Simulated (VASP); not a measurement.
# Mg3Co2C (P6/mmm) in VASP: further runs

Mg3Co2C is run at these levels: PBE; tasks: single point, relaxation of cell and atoms.

Program: VASP 6.6.1. These are calculated values, not measurements. Logs are shortened: lines on timing, memory, paths and dates and some standing lists are left out, and cuts for length are marked.

### 1 The cell of the first run

The structure is hexagonal, space group P6/mmm (No. 191). The conventional cell has a = 5.458 Å, b = 5.458 Å, c = 5.655 Å, α = 90.00°, β = 90.00°, γ = 120.00°. Mg (site symmetry mmm) has 2 C at 2.73 Å and 4 Mg at 2.73 Å and 4 Co at 3.19 Å within 3.6 Å. Co (site symmetry 6mm) has 1 C at 1.66 Å within 2.2 Å. Within 2.2 Å of C (site symmetry 6/mmm) lie 2 Co at 1.66 Å.

The cell was generated, and may not be a known phase.

### 2 Single point, PBE, collinear spin, ferromagnetic start

File INCAR:

```
PREC = Accurate
ENCUT = 520
EDIFF = 1E-7
ISMEAR = 0
SIGMA = 0.2
LREAL = False
LASPH = True
NELM = 150
ALGO = Normal
ISIF = 2
LWAVE = False
LCHARG = False
ISPIN = 2
MAGMOM = 0 0 0 3 3 0
LORBIT = 11
LMAXMIX = 4
GGA = PE
NBANDS = 27
```

File KPOINTS:

```
regular mesh
0
Gamma
  4 4 3
```

File POSCAR:

```
Mg3Co2C
1.0
    5.4576576412     -0.0000000036      0.0000000000
   -2.7288288175      4.7264701643      0.0000000000
    0.0000000000      0.0000000000      5.6550287569
Mg Co C
3 2 1
Direct
    0.5000000000      0.0000000000      0.0000000000
    0.0000000000      0.5000000000      0.0000000000
    0.5000000000      0.5000000000      0.0000000000
    0.0000000000      0.0000000000      0.7062952040
    0.0000000000      0.0000000000      0.2937047960
    0.0000000000      0.0000000000      0.0000000000
```

Potentials or basis: VASP PAW PBE potentials, release 64 (Mg, Co, C).

Run with:

```console
> cat potpaw_PBE.64/Mg/POTCAR potpaw_PBE.64/Co/POTCAR potpaw_PBE.64/C/POTCAR > POTCAR
> mpirun -np 1 vasp_std > vasp.out
```

OUTCAR:

```text
PREC = Accurate
   ENCUT = 520
   EDIFF = 1E-7
   ISMEAR = 0
   LREAL = False
   LASPH = True
   NELM = 150
   ISIF = 2
   ISPIN = 2
   LORBIT = 11
   GGA = PE

 ion  position               nearest neighbor table
   1  0.500  0.000  0.000-   6 2.73   6 2.73   2 2.73   2 2.73   3 2.73   3 2.73   4 3.19   5 3.19
                             4 3.19   5 3.19
   2  0.000  0.500  0.000-   3 2.73   3 2.73   1 2.73   1 2.73   6 2.73   6 2.73   5 3.19   5 3.19
                             4 3.19   4 3.19
   3  0.500  0.500  0.000-   2 2.73   2 2.73   6 2.73   6 2.73   1 2.73   1 2.73   4 3.19   4 3.19
                             5 3.19   5 3.19
   4  0.000  0.000  0.706-   6 1.66   5 2.33   1 3.19   1 3.19   3 3.19   3 3.19   2 3.19   2 3.19

   5  0.000  0.000  0.294-   6 1.66   4 2.33   1 3.19   1 3.19   3 3.19   3 3.19   2 3.19   2 3.19

   6  0.000  0.000  0.000-   4 1.66   5 1.66   1 2.73   1 2.73   3 2.73   3 2.73   2 2.73   2 2.73

  LATTYP: Found a hexagonal cell.
 ALAT       =     5.4576576412
 C/A-ratio  =     1.0361640705

  Lattice vectors:

 A1 = (   5.4576576412,  -0.0000000036,   0.0000000000)
 A2 = (  -2.7288288175,   4.7264701643,   0.0000000000)
 A3 = (   0.0000000000,   0.0000000000,   5.6550287569)

Analysis of symmetry for initial positions (statically):
=====================================================================
 Subroutine PRICEL returns:
 Original cell was already a primitive cell.

 Routine SETGRP: Setting up the symmetry group for a
 hexagonal supercell.

 Subroutine GETGRP returns: Found 24 space group operations
 (whereof 24 operations were pure point group operations)
 out of a pool of 24 trial point group operations.

The static configuration has the point symmetry D_6h.

Analysis of symmetry for dynamics (positions and initial velocities):
=====================================================================
 Subroutine PRICEL returns:
 Original cell was already a primitive cell.

 Routine SETGRP: Setting up the symmetry group for a
 hexagonal supercell.

 Subroutine GETGRP returns: Found 24 space group operations
 (whereof 24 operations were pure point group operations)
 out of a pool of 24 trial point group operations.

The dynamic configuration has the point symmetry D_6h.

Analysis of structural, dynamic, and magnetic symmetry:
=====================================================================
 Subroutine PRICEL returns:
 Original cell was already a primitive cell.

 Routine SETGRP: Setting up the symmetry group for a
 hexagonal supercell.

 Subroutine GETGRP returns: Found 24 space group operations
 (whereof 24 operations were pure point group operations)
 out of a pool of 24 trial point group operations.

The overall configuration has the point symmetry D_6h.

 Subroutine INISYM returns: Found 24 space group operations
 (whereof 24 operations are pure point group operations),
 and found     1 'primitive' translations

----------------------------------------------------------------------------------------

                                     Primitive cell

  volume of cell :     145.8740

  direct lattice vectors                    reciprocal lattice vectors
     5.457657641 -0.000000004  0.000000000     0.183228789  0.105787190  0.000000000
    -2.728828818  4.726470164  0.000000000     0.000000000  0.211574381  0.000000000
     0.000000000  0.000000000  5.655028757     0.000000000  0.000000000  0.176833760

  length of vectors
     5.457657641  5.457657641  5.655028757     0.211574381  0.211574381  0.176833760

  position of ions in fractional coordinates (direct lattice)
     0.500000000  1.000000000  0.000000000
     0.000000000  0.500000000  0.000000000
     0.500000000  0.500000000  0.000000000
     0.000000000  0.000000000  0.706295204
     0.000000000  0.000000000  0.293704796
     0.000000000  0.000000000  0.000000000

  ion indices of the primitive-cell ions
   primitive index   ion index
                 1           1
                 2           2
                 3           3
                 4           4
                 5           5
                 6           6

----------------------------------------------------------------------------------------

 KPOINTS: regular mesh

Automatic generation of k-mesh.
 Grid dimensions read from file:
 generate k-points for:    4    4    3

 Generating k-lattice:

  Cartesian coordinates                     Fractional coordinates (reciprocal lattice)
     0.045807197  0.026446798  0.000000000     0.250000000  0.000000000  0.000000000
     0.000000000  0.052893595  0.000000000    -0.000000000  0.250000000  0.000000000
     0.000000000  0.000000000  0.058944587     0.000000000  0.000000000  0.333333333

  Length of vectors
     0.052893595  0.052893595  0.058944587

  Shift w.r.t. Gamma in fractional coordinates (k-lattice)
     0.000000000  0.000000000  0.000000000

 Subroutine IBZKPT returns following result:
 ===========================================

 Found      8 irreducible k-points:

 Following reciprocal coordinates:
            Coordinates               Weight
  0.000000  0.000000  0.000000      1.000000
  0.250000  0.000000  0.000000      6.000000
  0.500000  0.000000  0.000000      3.000000
  0.250000  0.250000  0.000000      6.000000
  0.000000  0.000000  0.333333      2.000000
  0.250000  0.000000  0.333333     12.000000
  0.500000  0.000000  0.333333      6.000000
  0.250000  0.250000  0.333333     12.000000
   k-points           NKPTS =      8   k-points in BZ     NKDIM =      8   number of bands    NBANDS=     27
   number of dos      NEDOS =    301   number of ions     NIONS =      6
   total plane-waves  NPLWV =  74088
   dimension x,y,z NGX =    42 NGY =   42 NGZ =   42
   dimension x,y,z NGXF=    84 NGYF=   84 NGZF=   84
   ions per type =               3   2   1
   NGX,Y,Z   is equivalent  to a cutoff of  12.79, 12.79, 12.35 a.u.
   NGXF,Y,Z  is equivalent  to a cutoff of  25.59, 25.59, 24.69 a.u.
 SYSTEM =  unknown system
   PREC   = accura    normal or accurate (medium, high low for compatibility)
   ISTART =      0    job   : 0-new  1-cont  2-samecut
   ICHARG =      2    charge: 1-file 2-atom 10-const
   ISPIN  =      2    spin polarized calculation?
   LNONCOLLINEAR =      F non collinear calculations
   LSORBIT =      F    spin-orbit coupling
   LASPH  =      T    aspherical Exc in radial PAW
   ENCUT  =  520.0 eV  38.22 Ry    6.18 a.u.  10.15 10.15 10.51*2*pi/ulx,y,z
   NELM   =    150;   NELMIN=  2; NELMDL= -5     # of ELM steps
   EDIFF  = 0.1E-06   stopping-criterion for ELM
   LREAL  =      F    real-space projection
   EDIFFG = 0.1E-05   stopping-criterion for IOM
   NSW    =      0    number of steps for IOM
   IBRION =     -1    ionic relax: 0-MD 1-quasi-New 2-CG
   NFREE  =      0    steps in history (QN), initial steepest desc. (CG)
   ISIF   =      2    stress and relaxation
   ISYM   =      2    0-nonsym 1-usesym 2-fastsym
   POTIM  = 0.5000    time-step for ionic-motion
   TEBEG  =    0.0;   TEEND  =   0.0 temperature during run
   PSTRESS=    0.0 pullay stress
   NELECT =      28.0000    total number of electrons
   NUPDOWN=      -1.0000    fix difference up-down
   EMIN   =  10.00;   EMAX   =-10.00  energy-range for DOS
   EFERMI =   0.00;   METHOD = LEGACY
   ISMEAR =     0;   SIGMA  =   0.20  broadening in eV -4-tet -1-fermi 0-gaus
   EFERMI_NEDOS =   21; number of points for ismear=-14 and -15
   IALGO  =     38    algorithm
   IMIX   =      4    mixing-type and parameters
     AMIX     =   0.40;   BMIX     =  1.00
     AMIX_MAG =   1.60;   BMIX_MAG =  1.00
  volume/ion in A,a.u.               =      24.31       164.07
  Fermi-wavevector in a.u.,A,eV,Ry     =   0.944354  1.784570 12.133737  0.891805
  Thomas-Fermi vector in A             =   2.072151
   LORBIT       =     11    0 simple, 1 ext, 2 COOP (PROOUT), +10 PAW based schemes
   GGA     = PE    functional components
   LHFCALC =     F    Hartree Fock is set to
   AEXX    =    0.0000 exact exchange contribution
   IVDW    =     0    specifies the selected vdW correction
   LEPSILON=     F    determine dielectric tensor
   LRPA    =     F    only Hartree local field effects (RPA)
 spin polarized calculation
 Gauss-broadening in eV      SIGMA  =   0.20
  energy-cutoff  :      520.00
  volume of cell :      145.87
 maximum number of plane-waves:      3963
 NGX is ok and might be reduce to    42

 number of electron      27.9999995 magnetization       1.1159319

 Free energy of the ion-electron system (eV)
  ---------------------------------------------------
  ext. energy  EPLUGINS =         0.00000000
  ---------------------------------------------------
  free energy    TOTEN  =       -21.10751893 eV

  energy without entropy =      -20.99553533  energy(sigma->0) =      -21.05152713

 E-fermi :   1.5554     XC(G=0):  -7.9339

 val. band max:        1.5408388517   @ k =   0.5000   0.0000   0.0000
 cond. band min:       1.6009366405   @ k =   0.2500   0.2500   0.3333
 fundamental gap:      0.0600977888
 Fermi energy:         1.5554046338

 spin component 1

 k-point     1 :       0.0000    0.0000    0.0000
  band No.  band energies     occupation
      1      -9.5074      1.00000
      2      -2.8021      1.00000
      3      -2.7026      1.00000
      4      -2.6563      1.00000
      5      -2.6563      1.00000
      6       0.2187      1.00000
[... 18 lines left out ...]
     25       7.5101      0.00000
     26       7.5589      0.00000

 k-point     2 :       0.2500    0.0000    0.0000
  band No.  band energies     occupation
      1      -9.4559      1.00000
      2      -3.4275      1.00000
      3      -2.7256      1.00000
      4      -2.6901      1.00000
      5      -1.9117      1.00000
      6      -0.2527      1.00000
[... 18 lines left out ...]
     25       7.3981      0.00000
[... 144 lines left out ...]
     25       8.7884      0.00000
     26       8.9922      0.00000

 k-point     8 :       0.2500    0.2500    0.3333
  band No.  band energies     occupation
      1      -9.2985      1.00000
      2      -3.5332      1.00000
      3      -3.4929      1.00000
      4      -3.0037      1.00000
      5      -0.9131      1.00000
      6      -0.4319      1.00000
[... 18 lines left out ...]
     25       7.8761      0.00000
     26       8.3861      0.00000
 Fermi energy:         1.5554046338

 spin component 2

 k-point     1 :       0.0000    0.0000    0.0000
  band No.  band energies     occupation
      1      -9.5501      1.00000
      2      -2.6719      1.00000
      3      -2.5998      1.00000
      4      -2.5998      1.00000
      5      -2.5842      1.00000
      6       0.3933      1.00000
[... 18 lines left out ...]
     25       7.5461      0.00000
     26       7.5903      0.00000

 k-point     2 :       0.2500    0.0000    0.0000
  band No.  band energies     occupation
      1      -9.4993      1.00000
      2      -3.3753      1.00000
      3      -2.6754      1.00000
      4      -2.5676      1.00000
      5      -1.7580      1.00000
      6       0.0096      1.00000
[... 18 lines left out ...]
     25       7.4654      0.00000
[... 144 lines left out ...]
     25       8.8407      0.00000
     26       9.0253      0.00000

 k-point     8 :       0.2500    0.2500    0.3333
  band No.  band energies     occupation
      1      -9.3492      1.00000
      2      -3.4593      1.00000
      3      -3.3794      1.00000
      4      -2.9723      1.00000
      5      -0.7125      1.00000
      6      -0.1810      1.00000
[... 18 lines left out ...]
     25       7.8863      0.00000
     26       8.4488      0.00000
 [bands above 26 left out]

------------------------ aborting loop because EDIFF is reached ----------------------------------------

  FORCE on cell =-STRESS in cart. coord.  units (eV):
  Direction    XX          YY          ZZ          XY          YZ          ZX
  --------------------------------------------------------------------------------------
  -------------------------------------------------------------------------------------
  Total        0.9321445      0.9321445      1.1772895     -0.0000000      0.0000000      0.0000000
  in kB       10.2380158     10.2380158     12.9305153     -0.0000000      0.0000000      0.0000000
  external PRESSURE =      11.1355156 kB  Pullay stress =       0.0000000 kB

 VOLUME and BASIS-vectors are now :
 -----------------------------------------------------------------------------
  energy-cutoff  :      520.00
  volume of cell :      145.87
      direct lattice vectors                 reciprocal lattice vectors
     5.457657641 -0.000000004  0.000000000     0.183228789  0.105787190  0.000000000
    -2.728828818  4.726470164  0.000000000     0.000000000  0.211574381  0.000000000
     0.000000000  0.000000000  5.655028757     0.000000000  0.000000000  0.176833760

 POSITION                                       TOTAL-FORCE (eV/Angst)
 -----------------------------------------------------------------------------------
      2.72883     -0.00000      0.00000        -0.000000     -0.000000      0.000000
     -1.36441      2.36324      0.00000        -0.000000     -0.000000      0.000000
      1.36441      2.36324      0.00000        -0.000000     -0.000000      0.000000
      0.00000      0.00000      3.99412         0.000000     -0.000000     -0.460803
      0.00000      0.00000      1.66091         0.000000      0.000000      0.460803
      0.00000      0.00000      0.00000        -0.000000     -0.000000      0.000000
 -----------------------------------------------------------------------------------
    total drift:                                0.000000      0.000000      0.000000

  FREE ENERGIE OF THE ION-ELECTRON SYSTEM (eV)
  ---------------------------------------------------
  free  energy   TOTEN  =       -21.1075189253 eV

  energy  without entropy=      -20.9955353319  energy(sigma->0) =      -21.05152713

 total charge

# of ion       s       p       d       tot
------------------------------------------
    1        0.226   0.126   0.015   0.367
    2        0.226   0.126   0.015   0.367
    3        0.226   0.126   0.015   0.367
    4        0.533   0.340   7.485   8.358
    5        0.533   0.340   7.485   8.358
    6        0.957   1.420   0.000   2.377
--------------------------------------------------
tot          2.701   2.477  15.016  20.194

 magnetization (x)

# of ion       s       p       d       tot
------------------------------------------
    1        0.002   0.008   0.000   0.010
    2        0.002   0.008   0.000   0.010
    3        0.002   0.008   0.000   0.010
    4        0.010  -0.004   0.545   0.551
    5        0.010  -0.004   0.545   0.551
    6       -0.003  -0.036   0.000  -0.039
--------------------------------------------------
tot          0.023  -0.020   1.091   1.094
```

It took 3.2 min on 1 thread of Oxide Virtual Turin-like, shared host; peak memory 0.3 GiB.

Results:

* Free energy: -21.1075 eV
* Pressure: 1.1 GPa
* Largest force: 0.461 eV/Å
* Net moment: 1.12 μB per cell
* Site moments: Mg +0.01; Co +0.55; C -0.04 μB
* Valence electrons inside the program's atomic spheres: Mg 0.37; Co 8.36; C 2.38

Forces on the atoms (eV/Å):
```
Mg   0.000  0.000  0.000
Mg   0.000  0.000  0.000
Mg   0.000  0.000  0.000
Co   0.000  0.000 -0.461
Co   0.000  0.000  0.461
C    0.000  0.000  0.000
```

Caveat: the k points lie up to 0.37 Å⁻¹ apart.

### 3 Relaxation of cell and atoms, PBE, collinear spin, ferromagnetic start

This run uses another cell than the first one, of 15.48 Å³/atom.

File INCAR:

```
SYSTEM = Mg3Co2C
PREC = Accurate ; ENCUT = 600
EDIFF = 1E-6 ; ISMEAR = 0
SIGMA = 0.2 ; LREAL = .False.
LASPH = .True. ; NELM = 150
ALGO = Normal ; ISIF = 3
LWAVE = .False. ; LCHARG = .False.
ISPIN = 2 ; MAGMOM = 0 0 0 3 3 0
LORBIT = 11 ; LMAXMIX = 4
GGA = PE ; IBRION = 2
NSW = 36 ; EDIFFG = -0.08
```

File KPOINTS:

```
regular mesh
0
Gamma
  4 4 3
  0 0 0
```

File POSCAR:

```
Mg3Co2C
1.0
    4.3277767500      0.0000000000      0.0000000000
   -2.1638883700      3.7479646100      0.0000000000
    0.0000000000      0.0000000000      5.7257026200
Mg Co C
3 2 1
Direct
    0.5000000000      0.0000000000      0.0000000000
    0.0000000000      0.5000000000      0.0000000000
    0.5000000000      0.5000000000      0.0000000000
    0.0000000000      0.0000000000      0.6696035300
    0.0000000000      0.0000000000      0.3303964700
    0.0000000000      0.0000000000      0.0000000000
```

Potentials or basis: VASP PAW PBE potentials, release 64 (Mg, Co, C).

Run with:

```console
> cat potpaw_PBE.64/Mg/POTCAR potpaw_PBE.64/Co/POTCAR potpaw_PBE.64/C/POTCAR > POTCAR
> mpirun -np 1 vasp_std > vasp.out
```

Wall time 24 min (1 thread of Oxide Virtual Turin-like, shared host); peak memory 0.27 GiB.

The run converged. Its results:

```yaml
Free_energy: -21.0538 eV
Relaxed_volume: 24.42 Å³/atom
Relaxed_cell: a = 5.467 Å, b = 5.467 Å, c = 5.660 Å, α = 90.00°, β = 90.00°, γ = 120.00°
Space_group_after_relaxing_to_0.1_Å: P6/mmm (No. 191)
Energy_gained_by_relaxing: 1138.4 meV/atom
Ionic_steps: 8
Pressure_after_relaxing: 0.1 GPa
Largest_force_after_relaxing: 0.038 eV/Å
Band_gap_on_the_k_mesh: zero (filled and empty bands overlap)
Net_moment: 0.00 μB per cell
Valence_electrons_inside_the_program's_atomic_spheres: Mg 0.36; Co 8.35; C 2.37
```

Forces in eV/Å, atoms in the order of the input:
```
Mg   0.000  0.000  0.000
Mg   0.000  0.000  0.000
Mg   0.000  0.000  0.000
Co   0.000  0.000  0.038
Co   0.000  0.000 -0.038
C    0.000  0.000  0.000
```

Stress tensor (GPa, compression positive):
```
 0.26  0.00  0.00
 0.00  0.26  0.00
 0.00  0.00 -0.14
```

Step by step:
| step | energy change (eV) | largest force (eV/Å) | pressure (GPa) | volume (Å³) |
| --- | --- | --- | --- | --- |
| 1 | 0.0000 | 4.2296 | 30.99 | 92.87 |
| 2 | -6.7487 | 0.6959 | 3.37 | 136.90 |
| 3 | -6.7227 | 1.9532 | 2.43 | 145.08 |
| 4 | -6.7620 | 1.2521 | 2.59 | 141.32 |
| 5 | -6.6938 | 1.5999 | -2.29 | 150.96 |
| 6 | -6.8240 | 0.1262 | 0.31 | 145.01 |
| 7 | -6.8240 | 0.0912 | 0.40 | 144.90 |
| 8 | -6.8303 | 0.0380 | 0.13 | 146.53 |

Final structure:
```xyz
6
Lattice="5.4674 0.0000 0.0000 -2.7337 4.7349 0.0000 0.0000 0.0000 5.6601" Properties=species:S:1:pos:R:3 pbc="T T T"
Mg    2.7337    0.0000    0.0000
Mg   -1.3668    2.3675    0.0000
Mg    1.3668    2.3675    0.0000
Co    0.0000    0.0000    3.9890
Co    0.0000    0.0000    1.6710
C     0.0000    0.0000    0.0000
```

Levels at points of the mesh, in eV from the Fermi level:
Spin up:
```csv
k point,band 12,band 13,band 14,band 15,band 16,band 17
"(0.00, 0.00, 0.00)",-0.31,-0.31,-0.24,-0.24,-0.05,0.01
"(0.50, 0.00, 0.00)",-0.50,-0.49,-0.19,-0.18,0.05,1.40
```
Spin down:
| k point | band 11 | band 12 | band 13 | band 14 | band 15 | band 16 | band 17 | band 18 |
| --- | --- | --- | --- | --- | --- | --- | --- | --- |
| (0.00, 0.00, 0.00) | -0.56 | -0.31 | -0.31 | -0.24 | -0.24 | -0.05 | 0.01 | 2.53 |
| (0.50, 0.00, 0.00) | -0.56 | -0.50 | -0.49 | -0.19 | -0.18 | 0.05 | 1.40 | 1.55 |

Caveat: the k points lie up to 0.37 Å⁻¹ apart in the final cell; the volume moved by over 15 % at a fixed basis, so the end points are rough; the moments typed at the start vanished in this run; the relaxation stopped at a loose force limit of 0.08 eV/Å, so its end isn't a converged minimum.

The gap in the log of VASP goes by the Fermi energy; the results here count the filled bands.